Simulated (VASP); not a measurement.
# CaAlSiH (P3m1) in VASP: notebook

CaAlSiH is run at these levels: LDA; tasks: single point.

Everything below comes from runs of VASP 6.6.1. Logs are shortened: lines on timing, memory, paths and dates and some standing lists are left out, and cuts for length are marked.

## 1. The cell of the first run

The structure is trigonal, space group P3m1 (No. 156). The conventional cell has a = 3.987 Å, b = 3.987 Å, c = 4.346 Å, α = 90.00°, β = 90.00°, γ = 120.00°. Ca (site symmetry 3m) has 3 H at 2.31 Å and 3 Al at 3.01 Å and 6 Si at 3.14 to 3.19 Å within 3.2 Å. Within 2.4 Å of Al (site symmetry 3m) lie 1 H at 1.76 Å and 3 Si at 2.32 Å. Within 3.3 Å of Si (site symmetry 3m) lie 3 Al at 2.32 Å and 6 H at 3.07 to 3.27 Å and 6 Ca at 3.14 to 3.19 Å. H (site symmetry 3m) has 1 Al at 1.76 Å and 3 Ca at 2.31 Å within 2.4 Å.

## 2. Single point, LDA (atoms displaced along a vibrational mode, the cell strained)

INCAR reads:

```
SYSTEM = CaAlSiH
ALGO = Normal
EDIFF = 1E-6
ENCUT = 500
GGA = CA
GGA_COMPAT = .False.
ISIF = 2
ISMEAR = 0
LASPH = .True.
LCHARG = .False.
LREAL = .False.
LWAVE = .False.
NBANDS = 17
NELM = 120
PREC = Accurate
SIGMA = 0.03
```

KPOINTS reads:

```
k-points
0
Gamma
  9 9 8
  0 0 0
```

POSCAR reads:

```
CaAlSiH
1.0
    3.9873150643      0.0000000000      0.0000000000
   -1.9936575322      3.4531161385      0.0000000000
    0.0000000000      0.0000000000      4.3461384164
Ca Al Si H
1 1 1 1
Direct
    1.0000000000      0.0000000000      0.0254647984
    0.6666666667      0.3333333333      0.4715524532
    0.3333333333      0.6666666667      0.5326500601
    0.6666666667      0.3333333333      0.0670567545
```

Potentials or basis: VASP PAW LDA potentials, release 64 (Ca_sv, Al, Si, H).

On the command line:

```console
$ cat potpaw_LDA.64/Ca_sv/POTCAR potpaw_LDA.64/Al/POTCAR potpaw_LDA.64/Si/POTCAR potpaw_LDA.64/H/POTCAR > POTCAR
$ mpirun -np 1 vasp_std > vasp.out
```

OUTCAR:

```text
SYSTEM = CaAlSiH
   EDIFF = 1E-6
   ENCUT = 500
   GGA = CA
   ISIF = 2
   ISMEAR = 0
   LASPH = .True.
   LREAL = .False.
   NELM = 120
   PREC = Accurate

 ion  position               nearest neighbor table
   1  0.000  0.000  0.025-   2 3.01   2 3.01   2 3.01   3 3.14   3 3.14   3 3.14
   2  0.667  0.333  0.472-   4 1.76   3 2.32   3 2.32   3 2.32   1 3.01   1 3.01   1 3.01
   3  0.333  0.667  0.533-   2 2.32   2 2.32   2 2.32   1 3.14   1 3.14   1 3.14
   4  0.667  0.333  0.067-   2 1.76

  LATTYP: Found a hexagonal cell.
 ALAT       =     3.9873150643
 C/A-ratio  =     1.0899912212

  Lattice vectors:

 A1 = (   3.9873150643,   0.0000000000,   0.0000000000)
 A2 = (  -1.9936575322,   3.4531161385,   0.0000000000)
 A3 = (   0.0000000000,   0.0000000000,   4.3461384164)

Analysis of symmetry for initial positions (statically):
=====================================================================
 Subroutine PRICEL returns:
 Original cell was already a primitive cell.

 Routine SETGRP: Setting up the symmetry group for a
 hexagonal supercell.

 Subroutine GETGRP returns: Found  6 space group operations
 (whereof  6 operations were pure point group operations)
 out of a pool of 24 trial point group operations.

The static configuration has the point symmetry C_3v.

Analysis of symmetry for dynamics (positions and initial velocities):
=====================================================================
 Subroutine PRICEL returns:
 Original cell was already a primitive cell.

 Routine SETGRP: Setting up the symmetry group for a
 hexagonal supercell.

 Subroutine GETGRP returns: Found  6 space group operations
 (whereof  6 operations were pure point group operations)
 out of a pool of 24 trial point group operations.

The dynamic configuration has the point symmetry C_3v.

 Subroutine INISYM returns: Found  6 space group operations
 (whereof  6 operations are pure point group operations),
 and found     1 'primitive' translations

----------------------------------------------------------------------------------------

                                     Primitive cell

  volume of cell :      59.8405

  direct lattice vectors                    reciprocal lattice vectors
     3.987315064  0.000000000  0.000000000     0.250795331  0.144796752  0.000000000
    -1.993657532  3.453116138  0.000000000     0.000000000  0.289593503  0.000000000
     0.000000000  0.000000000  4.346138416     0.000000000  0.000000000  0.230089312

  length of vectors
[... 89 lines left out ...]
   NSW    =      0    number of steps for IOM
   IBRION =     -1    ionic relax: 0-MD 1-quasi-New 2-CG
   NFREE  =      0    steps in history (QN), initial steepest desc. (CG)
   ISIF   =      2    stress and relaxation
   ISYM   =      2    0-nonsym 1-usesym 2-fastsym
   POTIM  = 0.5000    time-step for ionic-motion
   TEBEG  =    0.0;   TEEND  =   0.0 temperature during run
   PSTRESS=    0.0 pullay stress
   NELECT =      18.0000    total number of electrons
   NUPDOWN=      -1.0000    fix difference up-down
   EMIN   =  10.00;   EMAX   =-10.00  energy-range for DOS
   EFERMI =   0.00;   METHOD = LEGACY
   ISMEAR =     0;   SIGMA  =   0.03  broadening in eV -4-tet -1-fermi 0-gaus
   EFERMI_NEDOS =   21; number of points for ismear=-14 and -15
   IALGO  =     38    algorithm
   IMIX   =      4    mixing-type and parameters
     AMIX     =   0.40;   BMIX     =  1.00
     AMIX_MAG =   1.60;   BMIX_MAG =  1.00
  volume/ion in A,a.u.               =      14.96       100.96
  Fermi-wavevector in a.u.,A,eV,Ry     =   1.096901  2.072841 16.370403  1.203191
  Thomas-Fermi vector in A             =   2.233251
   LORBIT       =      0    0 simple, 1 ext, 2 COOP (PROOUT), +10 PAW based schemes
   GGA     = CA    functional components
   LHFCALC =     F    Hartree Fock is set to
   AEXX    =    0.0000 exact exchange contribution
   IVDW    =     0    specifies the selected vdW correction
   LEPSILON=     F    determine dielectric tensor
   LRPA    =     F    only Hartree local field effects (RPA)
 non-spin polarized calculation
 Gauss-broadening in eV      SIGMA  =   0.03
  energy-cutoff  :      500.00
  volume of cell :       59.84
 maximum number of plane-waves:      1545
 NGX is ok and might be reduce to    30
   NGX = 15   NGY = 15   NGZ = 15

 number of electron      18.0000001 magnetization

 Free energy of the ion-electron system (eV)
  ---------------------------------------------------
  ext. energy  EPLUGINS =         0.00000000
  ---------------------------------------------------
  free energy    TOTEN  =       -17.51075771 eV

  energy without entropy =      -17.51070872  energy(sigma->0) =      -17.51073322

 E-fermi :   6.2459     XC(G=0): -10.2507

 val. band max:        6.2322404404   @ k =   0.0000   0.0000   0.5000
 cond. band min:       6.2697369768   @ k =   0.3333   0.3333   0.0000
 fundamental gap:      0.0374965364
 Fermi energy:         6.2458622461

 k-point     1 :       0.0000    0.0000    0.0000
  band No.  band energies     occupation
      1     -34.2044      2.00000
      2     -15.6334      2.00000
      3     -15.5034      2.00000
      4     -15.5034      2.00000
      5      -4.7514      2.00000
      6       1.5497      2.00000
[... 457 lines left out ...]
      4     -15.5272      2.00000
      5      -3.6532      2.00000
      6       0.4280      2.00000
[... 9 lines left out ...]
     16      11.7810      0.00000
     17      12.3692      0.00000

 [... further k-points ...]

------------------------ aborting loop because EDIFF is reached ----------------------------------------

  FORCE on cell =-STRESS in cart. coord.  units (eV):
  Direction    XX          YY          ZZ          XY          YZ          ZX
  --------------------------------------------------------------------------------------
  -------------------------------------------------------------------------------------
  Total        3.4088379      3.4088379      1.0920251     -0.0000000      0.0000000      0.0000000
  in kB       91.2686530     91.2686530     29.2380178     -0.0000000      0.0000000      0.0000000
  external PRESSURE =      70.5917746 kB  Pullay stress =       0.0000000 kB

 VOLUME and BASIS-vectors are now :
 -----------------------------------------------------------------------------
  energy-cutoff  :      500.00
  volume of cell :       59.84
      direct lattice vectors                 reciprocal lattice vectors
     3.987315064  0.000000000  0.000000000     0.250795331  0.144796752  0.000000000
    -1.993657532  3.453116138  0.000000000     0.000000000  0.289593503  0.000000000
     0.000000000  0.000000000  4.346138416     0.000000000  0.000000000  0.230089312

 POSITION                                       TOTAL-FORCE (eV/Angst)
 -----------------------------------------------------------------------------------
      0.00000      0.00000      0.11067        -0.000000      0.000000     -0.547520
      1.99366      1.15104      2.04943         0.000000      0.000000      0.168786
     -0.00000      2.30208      2.31497        -0.000000      0.000000      0.607580
      1.99366      1.15104      0.29144         0.000000     -0.000000     -0.228846
 -----------------------------------------------------------------------------------
    total drift:                                0.000000     -0.000000      0.000268

  FREE ENERGIE OF THE ION-ELECTRON SYSTEM (eV)
  ---------------------------------------------------
  free  energy   TOTEN  =       -17.5107577078 eV

  energy  without entropy=      -17.5107087244  energy(sigma->0) =      -17.51073322
```

OSZICAR:

```text
N       E                     dE             d eps       ncg     rms          rms(c)
DAV:   1     0.897684853767E+02    0.89768E+02   -0.77776E+03  2754   0.930E+02
DAV:   2    -0.144225890783E+02   -0.10419E+03   -0.10120E+03  3288   0.236E+02
DAV:   3    -0.179574342395E+02   -0.35348E+01   -0.35116E+01  4406   0.378E+01
DAV:   4    -0.180576145890E+02   -0.10018E+00   -0.10010E+00  3614   0.579E+00
DAV:   5    -0.180599994380E+02   -0.23848E-02   -0.23846E-02  4383   0.800E-01    0.634E+00
DAV:   6    -0.176367003141E+02    0.42330E+00   -0.32122E-01  3500   0.301E+00    0.357E+00
DAV:   7    -0.175125485209E+02    0.12415E+00   -0.34433E-01  3385   0.317E+00    0.748E-01
DAV:   8    -0.175108521718E+02    0.16963E-02   -0.43344E-02  3430   0.118E+00    0.195E-01
DAV:   9    -0.175107683913E+02    0.83781E-04   -0.16357E-03  3573   0.288E-01    0.921E-02
DAV:  10    -0.175107641828E+02    0.42084E-05   -0.32752E-04  3362   0.984E-02    0.275E-02
DAV:  11    -0.175107594401E+02    0.47427E-05   -0.27224E-05  3641   0.361E-02    0.114E-02
DAV:  12    -0.175107577904E+02    0.16497E-05   -0.99318E-06  3266   0.147E-02    0.450E-03
DAV:  13    -0.175107577078E+02    0.82671E-07   -0.10469E-06  2168   0.635E-03
   1 F= -.17510758E+02 E0= -.17510733E+02  d E =-.489834E-04
```

stdout:

```text
POSCAR found type information on POSCAR CaAlSiH
 POSCAR found :  4 types and       4 ions
 scaLAPACK will be used
 LDA part: xc-table for (Slater(with rela. corr.)+CA(PZ))
 , standard interpolation
 POSCAR, INCAR and KPOINTS ok, starting setup
 FFT: planning ... GRIDC
 FFT: planning ... GRID_SOFT
 FFT: planning ... GRID
 WAVECAR not read
 entering main loop
```

It took 95 s on 1 thread of Intel Xeon 8481C, shared host; peak memory 0.22 GiB.

What came out:

```
Free energy            : -17.5108 eV
Pressure               : 7.1 GPa
Largest force          : 0.608 eV/Å
Band gap on the k mesh : 0.04 eV (least direct gap 0.87 eV)
```

Forces on the atoms (eV/Å):
```
Ca   0.000  0.000 -0.548
Al   0.000  0.000  0.169
Si   0.000  0.000  0.608
H    0.000  0.000 -0.229
```

Levels at points of the mesh, in eV from the valence-band top:
| k point | band 5 | band 6 | band 7 | band 8 | band 9 | band 10 | band 11 | band 12 | band 13 | band 14 |
| --- | --- | --- | --- | --- | --- | --- | --- | --- | --- | --- |
| (0.00, 0.00, 0.00) | -10.98 | -4.68 | -2.01 | -1.55 | -1.55 | 1.22 | 2.18 | 2.18 | 3.50 | 3.50 |
| (0.00, 0.00, 0.50) | -10.08 | -7.14 | -0.95 | -0.95 | 0.00 | 0.87 | 0.87 | 1.83 | 1.83 | 2.72 |

Caveat: the cell differs from its parent crystal (atoms displaced along a vibrational mode, the cell strained); the stress differs along the axes, from 3 to 9 GPa. A k mesh can miss the band edges.

## 3. Single point, LDA (atoms displaced along a vibrational mode, the cell strained)

INCAR reads:

```
  PREC = Accurate
  ENCUT = 500
  EDIFF = 1E-6
  ISMEAR = 0
  SIGMA = 0.03
  LREAL = False
  LASPH = True
  NELM = 120
  ALGO = Normal
  ISIF = 2
  LWAVE = False
  LCHARG = False
  NBANDS = 17
  GGA_COMPAT = False
```

KPOINTS reads:

```
Automatic mesh
0
Gamma
  9 9 8
```

POSCAR reads:

```
CaAlSiH
1.0
    4.0556106146      0.0000000000      0.0000000000
   -2.0278053073      3.5122618201      0.0000000000
    0.0000000000      0.0000000000      4.4205799667
Ca Al Si H
1 1 1 1
Direct
    1.0000000000      0.0000000000      0.0107625083
    0.6666666667      0.3333333333      0.4656683057
    0.3333333333      0.6666666667      0.5592115703
    0.6666666667      0.3333333333      0.0690624289
```

Potentials or basis: VASP PAW LDA potentials, release 64 (Ca_sv, Al, Si, H).

On the command line:

```console
$ cat potpaw_LDA.64/Ca_sv/POTCAR potpaw_LDA.64/Al/POTCAR potpaw_LDA.64/Si/POTCAR potpaw_LDA.64/H/POTCAR > POTCAR
$ mpirun -np 1 vasp_std > vasp.out
```

Run time: 2.1 min. Hardware: 1 thread of Intel Xeon 8481C, shared host; peak memory 0.22 GiB.

Results (log left out):

| Item | Value |
| --- | --- |
| Free energy | -17.6578 eV |
| Pressure | 2.1 GPa |
| Largest force | 0.130 eV/Å |
| Band gap on the k mesh | 0.11 eV (least direct gap 0.94 eV) |

Forces on the atoms (eV/Å):
```
Ca   0.000  0.000 -0.080
Al   0.000  0.000  0.027
Si   0.000  0.000  0.130
H    0.000  0.000 -0.076
```

Stress tensor (GPa, compression positive):
```
2.60 0.00 0.00
0.00 2.60 0.00
0.00 0.00 1.09
```

Levels at points of the mesh, in eV from the valence-band top:
```
           k point  band 5  band 6  band 7  band 8  band 9  band 10  band 11  band 12  band 13  band 14
(0.00, 0.00, 0.00)  -10.65   -4.63   -2.03   -1.41   -1.41     1.20     2.27     2.27     3.31     3.31
(0.00, 0.00, 0.50)   -9.78   -7.03   -0.82   -0.82    0.00     0.94     0.94     1.83     1.83     2.36
```

Caveat: the cell differs from its parent crystal (atoms displaced along a vibrational mode, the cell strained).

## 4. Single point, LDA (atoms displaced along a vibrational mode, the cell strained)

INCAR reads:

```
SYSTEM = CaAlSiH
PREC = Accurate
ENCUT = 500
EDIFF = 1E-6
ISMEAR = 0
SIGMA = 0.03
LREAL = .FALSE.
LASPH = .TRUE.
NELM = 120
ALGO = Normal
ISIF = 2
LWAVE = .FALSE.
LCHARG = .FALSE.
NBANDS = 17
GGA_COMPAT = .FALSE.
```

KPOINTS reads:

```
regular mesh
0
G
  9 9 8
  0 0 0
```

POSCAR reads:

```
CaAlSiH
1.0
    4.0556106146      0.0000000000      0.0000000000
   -2.0278053073      3.5122618201      0.0000000000
    0.0000000000      0.0000000000      4.4205799667
Ca Al Si H
1 1 1 1
Direct
    1.0000000000      0.0000000000      0.0181136534
    0.6666666667      0.3333333333      0.4686103795
    0.3333333333      0.6666666667      0.5459308152
    0.6666666667      0.3333333333      0.0680595917
```

On the command line:

```console
$ cat potpaw_LDA.64/Ca_sv/POTCAR potpaw_LDA.64/Al/POTCAR potpaw_LDA.64/Si/POTCAR potpaw_LDA.64/H/POTCAR > POTCAR
$ mpirun -np 1 vasp_std > vasp.out
```

Wall time 56 s (1 thread of Intel Xeon 8481C, shared host); peak memory 0.23 GiB.

The run converged. Its results:

| Item | Value |
| --- | --- |
| Free energy | -17.6389 eV |
| Pressure | 2.2 GPa |
| Largest force | 0.334 eV/Å |
| Band gap on the k mesh | 0.12 eV (least direct gap 0.93 eV) |

Forces in eV/Å, atoms in the order of the input:
```
Ca   0.000  0.000 -0.278
Al   0.000  0.000  0.023
Si   0.000  0.000  0.334
H    0.000  0.000 -0.079
```

Stress tensor (GPa, compression positive):
```
3.02 0.00 0.00
0.00 3.02 0.00
0.00 0.00 0.55
```

Levels at points of the mesh, in eV from the valence-band top:
```tsv
k point	band 6	band 7	band 8	band 9	band 10	band 11	band 12	band 13
(0.00, 0.00, 0.00)	-4.59	-1.97	-1.44	-1.44	1.16	2.22	2.22	3.36
(0.00, 0.00, 0.50)	-6.96	-0.87	-0.87	0.00	0.93	0.93	1.85	1.85
```

Caveat: the cell differs from its parent crystal (atoms displaced along a vibrational mode, the cell strained). A k mesh can miss the band edges.

## 5. The runs side by side

```tsv
cell	gap on the mesh (eV)	pressure (GPa)	largest force (eV/Å)
a = 3.987, b = 3.987, c = 4.346 Å, angles 90.0, 90.0, 120.0°, 4 atoms, atomic positions A	0.04	7.1	0.61
a = 4.056, b = 4.056, c = 4.421 Å, angles 90.0, 90.0, 120.0°, 4 atoms, atomic positions B	0.11	2.1	0.13
a = 4.056, b = 4.056, c = 4.421 Å, angles 90.0, 90.0, 120.0°, 4 atoms, atomic positions C	0.12	2.2	0.33
```

Alike in all rows: task single point; level LDA; potentials or basis VASP PAW LDA potentials, release 64 (Ca_sv, Al, Si, H); no spin polarisation; k mesh 9 × 9 × 8; cutoff (eV) 500; smearing gaussian 0.03 eV.

Caveats: the stress differs along the axes, from 3 to 9 GPa (at least some runs).

Total energies depend on the potentials used, so only differences within one code and one set of settings carry meaning.
